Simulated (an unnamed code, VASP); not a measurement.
# LaScN2 in VASP and in the unnamed code

```
Sc N La
1.0
     3.46397    0.00000    0.00000
     0.00000    3.46397    0.00000
     0.00000    0.00000    4.85309
Sc N La
1 2 1
Direct
  0.00000 0.00000 0.00000
  0.00000 0.00000 0.50000
  0.50000 0.50000 0.00000
  0.50000 0.50000 0.50000
```

Alike in both runs: task single point; functional PBE; k mesh 6 × 6 × 4; occupations fermi-dirac, width 0.02 eV; no spin polarisation.

|  | VASP | unnamed code |
| --- | --- | --- |
| version | VASP 6.6.1 | unnamed code |
| potentials or method | VASP PAW PBE potentials, release 64 (Sc_sv, N, La) | plane waves, PAW |
| plane-wave cutoff (eV) | 520 | 420 |
| valence electrons in the cell | 32 | 32 |

```csv
,VASP,unnamed code,unnamed code less VASP
pressure (GPa),9.6,9.6,-0.01
```

Spin-orbit coupling is off throughout.

How long it took:

- unnamed code: 1.3 s of wall time on 2 threads of an Arm Neoverse V2, started by `dft run input.yaml --threads 2 --pin off --max-ram 2764MiB --backend cpu --events-out ev --progress --plain --runs-dir out`.

Each time is that of a single run on a host shared with other jobs, which can slow it. A run may also have computed things that aren't shown. The unnamed code was a development build. These times show the scale of the cost.
